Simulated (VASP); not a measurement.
# Ge (Fd-3m) in VASP: single point with PBE+D3(BJ)

Aim: the single point of Ge with PBE+D3(BJ).

Everything below comes from runs of VASP 6.6.1. Logs are shortened: lines on timing, memory, paths and dates and some standing lists are left out, and cuts for length are marked.

## 1. The cell of the first run

It takes space group Fd-3m (No. 227, cubic). The conventional cell has a = 5.700 Å, b = 5.700 Å, c = 5.700 Å, α = 90.00°, β = 90.00°, γ = 90.00°. Ge (site symmetry -43m) has 4 Ge at 2.47 Å within 3.3 Å.

## 2. Single point, PBE+D3(BJ)

Contents of INCAR:

```
SYSTEM = Ge
PREC     = Accurate       ! precision mode
ENCUT    = 500            ! plane-wave cutoff, eV
EDIFF    = 1E-6           ! SCF threshold, eV
ISMEAR   = 0              ! smearing method
SIGMA    = 0.1            ! smearing width, eV
LREAL    = .False.        ! projectors in reciprocal space
LASPH    = .True.         ! aspherical terms in the spheres
NELM     = 120            ! most SCF steps
ALGO     = Normal         ! electronic algorithm
ISIF     = 2              ! what is computed and relaxed
LWAVE    = .False.        ! write WAVECAR
LCHARG   = .False.        ! write CHGCAR
GGA      = PE             ! functional
IVDW     = 12             ! dispersion correction
NBANDS   = 21             ! bands
GGA_COMPAT= .False.
```

Contents of KPOINTS:

```
Automatic mesh
0
Gamma
  12 12 12
  0 0 0
```

Contents of POSCAR:

```
Ge
1.0
    0.0000000000      2.8500629726      2.8500629726
    2.8500629726      0.0000000000      2.8500629726
    2.8500629726      2.8500629726      0.0000000000
Ge
2
Direct
    0.0000000000      0.0000000000      0.0000000000
    0.2500000000      0.2500000000      0.2500000000
```

Potentials or basis: VASP PAW PBE potentials, release 64 (Ge_d).

On the command line:

```sh
> cat potpaw_PBE.64/Ge_d/POTCAR > POTCAR
> mpirun -np 1 vasp_std > vasp.out
```

OUTCAR:

```text
SYSTEM = Ge
   PREC = Accurate
   ENCUT = 500
   EDIFF = 1E-6
   ISMEAR = 0
   LREAL = .False.
   LASPH = .True.
   NELM = 120
   ISIF = 2
   GGA = PE
   IVDW = 12
 IVDW          = 12

 ion  position               nearest neighbor table
   1  0.000  0.000  0.000-   2 2.47   2 2.47   2 2.47   2 2.47
   2  0.250  0.250  0.250-   1 2.47   1 2.47   1 2.47   1 2.47

  LATTYP: Found a face centered cubic cell.
 ALAT       =     5.7001259452

  Lattice vectors:

 A1 = (   0.0000000000,   2.8500629726,   2.8500629726)
 A2 = (   2.8500629726,   0.0000000000,   2.8500629726)
 A3 = (   2.8500629726,   2.8500629726,   0.0000000000)

Analysis of symmetry for initial positions (statically):
=====================================================================
 Subroutine PRICEL returns:
 Original cell was already a primitive cell.

 Routine SETGRP: Setting up the symmetry group for a
 face centered cubic supercell.

 Subroutine GETGRP returns: Found 48 space group operations
 (whereof 24 operations were pure point group operations)
 out of a pool of 48 trial point group operations.

The static configuration has the point symmetry T_d .
 The point group associated with its full space group is O_h .

Analysis of symmetry for dynamics (positions and initial velocities):
=====================================================================
 Subroutine PRICEL returns:
 Original cell was already a primitive cell.

 Routine SETGRP: Setting up the symmetry group for a
 face centered cubic supercell.

 Subroutine GETGRP returns: Found 48 space group operations
 (whereof 24 operations were pure point group operations)
 out of a pool of 48 trial point group operations.

The dynamic configuration has the point symmetry T_d .
 The point group associated with its full space group is O_h .

 Subroutine INISYM returns: Found 48 space group operations
 (whereof 24 operations are pure point group operations),
 and found     1 'primitive' translations

----------------------------------------------------------------------------------------

                                     Primitive cell

  volume of cell :      46.3013

  direct lattice vectors                    reciprocal lattice vectors
     0.000000000  2.850062973  2.850062973    -0.175434720  0.175434720  0.175434720
     2.850062973  0.000000000  2.850062973     0.175434720 -0.175434720  0.175434720
[... 82 lines left out ...]
   LASPH  =      T    aspherical Exc in radial PAW
   ENCUT  =  500.0 eV  36.75 Ry    6.06 a.u.   7.35  7.35  7.35*2*pi/ulx,y,z
   NELM   =    120;   NELMIN=  2; NELMDL= -5     # of ELM steps
   EDIFF  = 0.1E-05   stopping-criterion for ELM
   LREAL  =      F    real-space projection
   EDIFFG = 0.1E-04   stopping-criterion for IOM
   NSW    =      0    number of steps for IOM
   IBRION =     -1    ionic relax: 0-MD 1-quasi-New 2-CG
   NFREE  =      0    steps in history (QN), initial steepest desc. (CG)
   ISIF   =      2    stress and relaxation
   ISYM   =      2    0-nonsym 1-usesym 2-fastsym
   POTIM  = 0.5000    time-step for ionic-motion
   TEBEG  =    0.0;   TEEND  =   0.0 temperature during run
   PSTRESS=    0.0 pullay stress
   NELECT =      28.0000    total number of electrons
   NUPDOWN=      -1.0000    fix difference up-down
   EMIN   =  10.00;   EMAX   =-10.00  energy-range for DOS
   EFERMI =   0.00;   METHOD = LEGACY
   ISMEAR =     0;   SIGMA  =   0.10  broadening in eV -4-tet -1-fermi 0-gaus
   EFERMI_NEDOS =   21; number of points for ismear=-14 and -15
   IALGO  =     38    algorithm
   IMIX   =      4    mixing-type and parameters
     AMIX     =   0.40;   BMIX     =  1.00
     AMIX_MAG =   1.60;   BMIX_MAG =  1.00
  volume/ion in A,a.u.               =      23.15       156.23
  Fermi-wavevector in a.u.,A,eV,Ry     =   1.384405  2.616145 26.076603  1.916576
  Thomas-Fermi vector in A             =   2.508912
   LORBIT       =      0    0 simple, 1 ext, 2 COOP (PROOUT), +10 PAW based schemes
   GGA     = PE    functional components
   LHFCALC =     F    Hartree Fock is set to
   AEXX    =    0.0000 exact exchange contribution
   IVDW    =    12    specifies the selected vdW correction
   LEPSILON=     F    determine dielectric tensor
   LRPA    =     F    only Hartree local field effects (RPA)
 non-spin polarized calculation
 Gauss-broadening in eV      SIGMA  =   0.10
  energy-cutoff  :      500.00
  volume of cell :       46.30
 maximum number of plane-waves:      1243
 NGX is ok and might be reduce to    30

 number of electron      28.0000004 magnetization

 Free energy of the ion-electron system (eV)
  ---------------------------------------------------
  ext. energy  EPLUGINS =         0.00000000
  ---------------------------------------------------
  free energy    TOTEN  =        -9.02657050 eV

  energy without entropy =       -9.02636647  energy(sigma->0) =       -9.02646849

 E-fermi :   4.7925     XC(G=0):  -9.8192

 val. band max:        4.7764069644   @ k =   0.0000   0.0000   0.0000
 cond. band min:       4.8937920832   @ k =   0.5000   0.0000   0.0000
 fundamental gap:      0.1173851188
 Fermi energy:         4.7925135233

 k-point     1 :       0.0000    0.0000    0.0000
  band No.  band energies     occupation
      1     -20.0085      2.00000
      2     -20.0085      2.00000
      3     -20.0085      2.00000
      4     -19.9740      2.00000
      5     -19.9740      2.00000
      6     -19.7752      2.00000
[... 565 lines left out ...]
     20      14.3816      0.00000
     21      15.0232      0.00000

 [... further k-points ...]

------------------------ aborting loop because EDIFF is reached ----------------------------------------

 Edisp (eV)   -0.58077

 E8    (eV) :    -0.2602

  FORCE on cell =-STRESS in cart. coord.  units (eV):
  Direction    XX          YY          ZZ          XY          YZ          ZX
  --------------------------------------------------------------------------------------
  -------------------------------------------------------------------------------------
  Total      -0.04783    -0.04783    -0.04783    -0.00000     0.00000    -0.00000
  in kB      -1.65507    -1.65507    -1.65507    -0.00000     0.00000    -0.00000
  external pressure =       -1.66 kB  Pullay stress =        0.00 kB

 VOLUME and BASIS-vectors are now :
 -----------------------------------------------------------------------------
  energy-cutoff  :      500.00
  volume of cell :       46.30
      direct lattice vectors                 reciprocal lattice vectors
     0.000000000  2.850062973  2.850062973    -0.175434720  0.175434720  0.175434720
     2.850062973  0.000000000  2.850062973     0.175434720 -0.175434720  0.175434720
     2.850062973  2.850062973  0.000000000     0.175434720  0.175434720 -0.175434720

 POSITION                                       TOTAL-FORCE (eV/Angst)
 -----------------------------------------------------------------------------------
      0.00000      0.00000      0.00000         0.000000      0.000000      0.000000
      1.42503      1.42503      1.42503        -0.000000     -0.000000     -0.000000
 -----------------------------------------------------------------------------------
    total drift:                                0.000000      0.000000      0.000000

  FREE ENERGIE OF THE ION-ELECTRON SYSTEM (eV)
  ---------------------------------------------------
  free  energy   TOTEN  =        -9.6073414946 eV

  energy  without entropy=       -9.6071374591  energy(sigma->0) =       -9.60723948
```

OSZICAR:

```text
N       E                     dE             d eps       ncg     rms          rms(c)
DAV:   1     0.188350354333E+03    0.18835E+03   -0.14304E+04  3388   0.353E+03
DAV:   2     0.185822695008E+02   -0.16977E+03   -0.16411E+03  3024   0.616E+02
DAV:   3    -0.820651087254E+01   -0.26789E+02   -0.26627E+02  3454   0.142E+02
DAV:   4    -0.909235244933E+01   -0.88584E+00   -0.88545E+00  3424   0.302E+01
DAV:   5    -0.910697498388E+01   -0.14623E-01   -0.14622E-01  3434   0.432E+00    0.310E+00
DAV:   6    -0.905314438897E+01    0.53831E-01   -0.20471E-02  3543   0.145E+00    0.184E+00
DAV:   7    -0.902471326693E+01    0.28431E-01   -0.45175E-02  3331   0.194E+00    0.146E-01
DAV:   8    -0.902638953545E+01   -0.16763E-02   -0.58751E-03  3404   0.956E-01    0.419E-02
DAV:   9    -0.902654624905E+01   -0.15671E-03   -0.23178E-04  3455   0.209E-01    0.154E-02
DAV:  10    -0.902656852836E+01   -0.22279E-04   -0.42157E-05  3835   0.672E-02    0.600E-03
DAV:  11    -0.902657051494E+01   -0.19866E-05   -0.60972E-06  3737   0.401E-02    0.159E-03
DAV:  12    -0.902657050355E+01    0.11394E-07   -0.20374E-07  2087   0.873E-03
   1 F= -.96073415E+01 E0= -.96072395E+01  d E =-.204035E-03
```

Run time: 50 s. Hardware: 1 thread of Intel Xeon (Emerald Rapids), shared host; peak memory 0.2 GiB.

Results:

```
Free energy                : -9.6073 eV
Pressure                   : -0.2 GPa
Band gap on the k mesh     : zero (filled and empty bands touch)
Dispersion energy per atom : -0.290 eV
```

Caveat: semilocal functionals underestimate gaps, and a narrow one can read as zero.

The gap in the log of VASP goes by the Fermi energy; the results here count the filled bands.